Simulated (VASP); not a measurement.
# HfN in VASP: relaxation of the atoms with PBEsol

Aim: the relaxation of the atoms of HfN with PBEsol.

Program: VASP 6.6.1. These are calculated values, not measurements. Logs are shortened: lines on timing, memory, paths and dates and some standing lists are left out, and cuts for length are marked.

### Step 1. The cell of the first run

The cell holds a slab with vacuum, 6 atoms: a = 3.183 Å, b = 3.183 Å, c = 23.497 Å, α = 90.00°, β = 90.00°, γ = 120.00°.

### Step 2. Relaxation of the atoms, PBEsol

Contents of INCAR:

```
SYSTEM = HfN
  PREC = Accurate
  ENCUT = 520
  EDIFF = 1E-6
  ISMEAR = 0
  SIGMA = 0.1
  LREAL = .False.
  LASPH = .True.
  NELM = 60
  ALGO = Normal
  ISIF = 2
  LWAVE = .False.
  LCHARG = .False.
  LDIPOL = .True.
  IDIPOL = 3
  DIPOL = 0.5 0.5 0.500
  GGA = PS
  IBRION = 2
  NSW = 90
  EDIFFG = -0.03
```

Contents of KPOINTS:

```
Automatic mesh
0
Gamma
  9 9 1
  0 0 0
```

Contents of POSCAR:

```
HfN
1.0
    3.1830776028      0.0000000000      0.0000000000
   -1.5915388014      2.7566260662      0.0000000000
    0.0000000000      0.0000000000     23.4974299488
N Hf
3 3
Selective dynamics
Direct
    0.3333333333      0.6666666667      0.3617416891  F F F
    0.0000000000      0.0000000000      0.4723483378  F F F
    0.6666666667      0.3333333333      0.5829549865  T T T
    0.6666666667      0.3333333333      0.4170450135  F F F
    0.3333333333      0.6666666667      0.5276516622  T T T
    0.0000000000      0.0000000000      0.6382583109  T T T
```

Potentials or basis: VASP PAW PBE potentials, release 64 (N, Hf_pv).

The run is started by

```
cat potpaw_PBE.64/N/POTCAR potpaw_PBE.64/Hf_pv/POTCAR > POTCAR
mpirun -np 1 vasp_std > vasp.out
```

OUTCAR:

```text
SYSTEM = HfN
   PREC = Accurate
   ENCUT = 520
   EDIFF = 1E-6
   ISMEAR = 0
   LREAL = .False.
   LASPH = .True.
   NELM = 60
   ISIF = 2
   GGA = PS
   IBRION = 2
   NSW = 90
   EDIFFG = -0.03

 ion  position               nearest neighbor table
   1  0.333  0.667  0.362-   4 2.25   4 2.25   4 2.25
   2  0.000  0.000  0.472-   4 2.25   4 2.25   4 2.25   5 2.25   5 2.25   5 2.25
   3  0.667  0.333  0.583-   5 2.25   5 2.25   5 2.25   6 2.25   6 2.25   6 2.25
   4  0.667  0.333  0.417-   2 2.25   2 2.25   2 2.25   1 2.25   1 2.25   1 2.25   5 3.18   5 3.18
                             5 3.18
   5  0.333  0.667  0.528-   3 2.25   3 2.25   3 2.25   2 2.25   2 2.25   2 2.25   4 3.18   6 3.18
                             4 3.18   6 3.18   6 3.18   4 3.18
   6  0.000  0.000  0.638-   3 2.25   3 2.25   3 2.25   5 3.18   5 3.18   5 3.18

  LATTYP: Found a hexagonal cell.
 ALAT       =     3.1830776028
 C/A-ratio  =     7.3819846328

  Lattice vectors:

 A1 = (   3.1830776028,   0.0000000000,   0.0000000000)
 A2 = (  -1.5915388014,   2.7566260662,   0.0000000000)
 A3 = (   0.0000000000,   0.0000000000,  23.4974299488)

Analysis of symmetry for initial positions (statically):
=====================================================================
 Subroutine PRICEL returns:
 Original cell was already a primitive cell.

 Routine SETGRP: Setting up the symmetry group for a
 hexagonal supercell.

 Subroutine GETGRP returns: Found  6 space group operations
 (whereof  6 operations were pure point group operations)
 out of a pool of 24 trial point group operations.

The static configuration has the point symmetry C_3v.

Analysis of symmetry for dynamics (positions and initial velocities):
=====================================================================
 Subroutine PRICEL returns:
 Original cell was already a primitive cell.

 Routine SETGRP: Setting up the symmetry group for a
 hexagonal supercell.

 Subroutine GETGRP returns: Found  6 space group operations
 (whereof  6 operations were pure point group operations)
 out of a pool of 24 trial point group operations.

The dynamic configuration has the point symmetry C_3v.

Analysis of constrained symmetry for selective dynamics:
=====================================================================
 Subroutine PRICEL returns:
 Original cell was already a primitive cell.

 Routine SETGRP: Setting up the symmetry group for a
[... 115 lines left out ...]
   EFERMI =   0.00;   METHOD = LEGACY
   ISMEAR =     0;   SIGMA  =   0.10  broadening in eV -4-tet -1-fermi 0-gaus
   EFERMI_NEDOS =   21; number of points for ismear=-14 and -15
   IALGO  =     38    algorithm
   IMIX   =      4    mixing-type and parameters
     AMIX     =   0.40;   BMIX     =  1.00
     AMIX_MAG =   1.60;   BMIX_MAG =  1.00
  volume/ion in A,a.u.               =      34.36       231.89
  Fermi-wavevector in a.u.,A,eV,Ry     =   0.985668  1.862642 13.218615  0.971541
  Thomas-Fermi vector in A             =   2.116992
   LORBIT       =      0    0 simple, 1 ext, 2 COOP (PROOUT), +10 PAW based schemes
   GGA     = PS    functional components
   LHFCALC =     F    Hartree Fock is set to
   AEXX    =    0.0000 exact exchange contribution
   IVDW    =     0    specifies the selected vdW correction
   LEPSILON=     F    determine dielectric tensor
   LRPA    =     F    only Hartree local field effects (RPA)
 conjugate gradient relaxation of ions
 non-spin polarized calculation
 Gauss-broadening in eV      SIGMA  =   0.10
  energy-cutoff  :      520.00
  volume of cell :      206.18
 maximum number of plane-waves:      5580
 NGX is ok and might be reduce to    24

 dipolmoment           0.000000      0.000000      0.027211 electrons x Angstroem

--------------------------------------- Ionic step        1  -------------------------------------------

 number of electron      45.0000007 magnetization

 Free energy of the ion-electron system (eV)
  ---------------------------------------------------
  ext. energy  EPLUGINS =         0.00000000
  ---------------------------------------------------
  free energy    TOTEN  =       -63.75993018 eV

  energy without entropy =      -63.73751957  energy(sigma->0) =      -63.74872487

------------------------ aborting loop EDIFF was not reached (unconverged)  ----------------------------

  FORCE on cell =-STRESS in cart. coord.  units (eV):
  Direction    XX          YY          ZZ          XY          YZ          ZX
  --------------------------------------------------------------------------------------
  -------------------------------------------------------------------------------------
  Total       -3.1815678     -3.1815678     -5.4060396      0.0000000      0.0000000      0.0000000
  in kB      -24.7232932    -24.7232932    -42.0091945      0.0000000      0.0000000      0.0000000
  external PRESSURE =     -30.4852603 kB  Pullay stress =       0.0000000 kB
[... 227 lines left out ...]
--------------------------------------- Ionic step        7  -------------------------------------------

 number of electron      45.0000008 magnetization

 dipolmoment           0.000000      0.000000     -0.183933 electrons x Angstroem

 Free energy of the ion-electron system (eV)
  ---------------------------------------------------
  ext. energy  EPLUGINS =         0.00000000
  ---------------------------------------------------
  free energy    TOTEN  =       -63.79316267 eV

  energy without entropy =      -63.76726252  energy(sigma->0) =      -63.78021259

 E-fermi :  -1.9105     XC(G=0):  -5.2044

 val. band max:       -1.9599514982   @ k =   0.4444  -0.0000   0.0000
 cond. band min:      -1.8812335577   @ k =   0.1111   0.1111   0.0000
 fundamental gap:      0.0787179406
 Fermi energy:        -1.9104652480

 k-point     1 :       0.0000    0.0000    0.0000
  band No.  band energies     occupation
      1     -33.4449      2.00000
      2     -32.8668      2.00000
      3     -32.6701      2.00000
      4     -32.6701      2.00000
      5     -32.5146      2.00000
      6     -32.5146      2.00000
[... 349 lines left out ...]
     26       0.5272      0.00000
     27       1.5216      0.00000

------------------------ aborting loop because EDIFF is reached ----------------------------------------

 vacuum level on the upper side and lower side of the slab       (xc-potential included)        -1.864         1.845

  FORCE on cell =-STRESS in cart. coord.  units (eV):
  Direction    XX          YY          ZZ          XY          YZ          ZX
  --------------------------------------------------------------------------------------
  -------------------------------------------------------------------------------------
  Total       -2.8274860     -2.8274860     -4.5056496      0.0000000      0.0000000      0.0000000
  in kB      -21.9717977    -21.9717977    -35.0124538      0.0000000      0.0000000      0.0000000
  external PRESSURE =     -26.3186830 kB  Pullay stress =       0.0000000 kB
[... 21 lines left out ...]
  FREE ENERGIE OF THE ION-ELECTRON SYSTEM (eV)
  ---------------------------------------------------
  free  energy   TOTEN  =       -63.7931626716 eV

  energy  without entropy=      -63.7672625167  energy(sigma->0) =      -63.78021259

 reached required accuracy - stopping structural energy minimisation

 vacuum level on the upper side and lower side of the slab         2.716         6.511
```

It took 16 min on 1 thread of Intel Xeon 8481C, shared host; peak memory 0.35 GiB.

Results:

```yaml
Free_energy: -63.7932 eV
Energy_gained_by_relaxing: 5.5 meV/atom
Ionic_steps: 7
Band_gap_on_the_k_mesh: zero (an odd number of electrons rules out a gap without spin polarisation)
```

The path:
```
step  energy change (eV)  largest force on free atoms (eV/Å)  pressure (GPa)
   1              0.0000                              1.1119           -3.05
   2             -0.0317                              0.2397           -2.69
   3             -0.0326                              0.0929           -2.76
   4             -0.0330                              0.0351           -2.72
   5             -0.0330                              0.0377           -2.69
   6             -0.0331                              0.0312           -2.68
   7             -0.0332                              0.0102           -2.63
```

Final structure:
```yaml
crystal:
  lattice:
    - [3.18308, 0.00000, 0.00000]
    - [-1.59154, 2.75663, 0.00000]
    - [0.00000, 0.00000, 23.49743]
  atoms:
    - { symbol: N, position: [0.33333, 0.66667, 0.36174] }
    - { symbol: N, position: [0.00000, 0.00000, 0.47235] }
    - { symbol: N, position: [0.66667, 0.33333, 0.58253] }
    - { symbol: Hf, position: [0.66667, 0.33333, 0.41704] }
    - { symbol: Hf, position: [0.33333, 0.66667, 0.52935] }
    - { symbol: Hf, position: [0.00000, 0.00000, 0.63679] }
```

Levels at points of the mesh, in eV from the Fermi level:
```csv
k point,band 19,band 20,band 21,band 22,band 23,band 24,band 25,band 26
"(0.00, 0.00, 0.00)",-1.76,-0.82,-0.08,-0.08,0.34,0.75,0.75,1.53
```

Caveat: the PAW data sets were made with another functional, which shifts forces and pressure a little; spin-orbit coupling is left out, which moves the levels of the heavy elements; an odd number of electrons without spin polarisation forces a metal; a magnetic or distorted state may lie lower.

The gap in the log of VASP goes by the Fermi energy; the results here count the filled bands.